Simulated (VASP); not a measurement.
Te: single point with PBE

Crystal: Te.

```
Te
1.0
     3.28447    0.00000    0.00000
    -1.64223    2.84443    0.00000
     0.00000    0.00000    4.71665
Te
2
Direct
  0.33333 0.66667 0.25000
  0.66667 0.33333 0.75000
```

This isn't the form of Te at room conditions, which is trigonal, of chains.

```
Program             : VASP 6.6.1
Task                : single point
Functional          : PBE
Potentials or basis : VASP PAW PBE potentials, release 64 (Te)
Cutoff              : 520 eV
k mesh              : 14 × 14 × 8
Occupations         : fermi-dirac, width 0.1 eV
Spin                : no spin polarisation
```

```
Pressure               : 26.2 GPa
Band gap on the k mesh : zero (bands 6 and 7 overlap by 5.62 eV)
```

Stress tensor (GPa, compression positive):
```
26.16  0.00  0.00
 0.00 26.16  0.00
 0.00  0.00 26.26
```

Levels at points of the mesh, in eV from the Fermi level:
| k point | band 4 | band 5 | band 6 | band 7 | band 8 | band 9 |
| --- | --- | --- | --- | --- | --- | --- |
| (0.00, 0.00, 0.00) | 0.81 | 0.81 | 3.30 | 3.30 | 5.53 | 5.99 |
| (0.50, 0.00, 0.00) | -4.35 | -3.86 | -2.35 | -1.73 | 2.70 | 2.73 |
| (0.00, 0.00, 0.50) | -0.72 | 2.06 | 2.06 | 2.06 | 2.06 | 7.02 |
| (0.50, 0.00, 0.50) | -7.68 | -0.55 | -0.55 | 1.15 | 1.15 | 5.27 |

Run time: 32 s on 1 thread of Intel(R) Xeon(R) Platinum 8488C (Sapphire Rapids), with other jobs on the host, peak memory 0.19 GiB.

Caveat: the cell stands under pressure; spin-orbit coupling is left out, which moves the levels of the heavy elements.
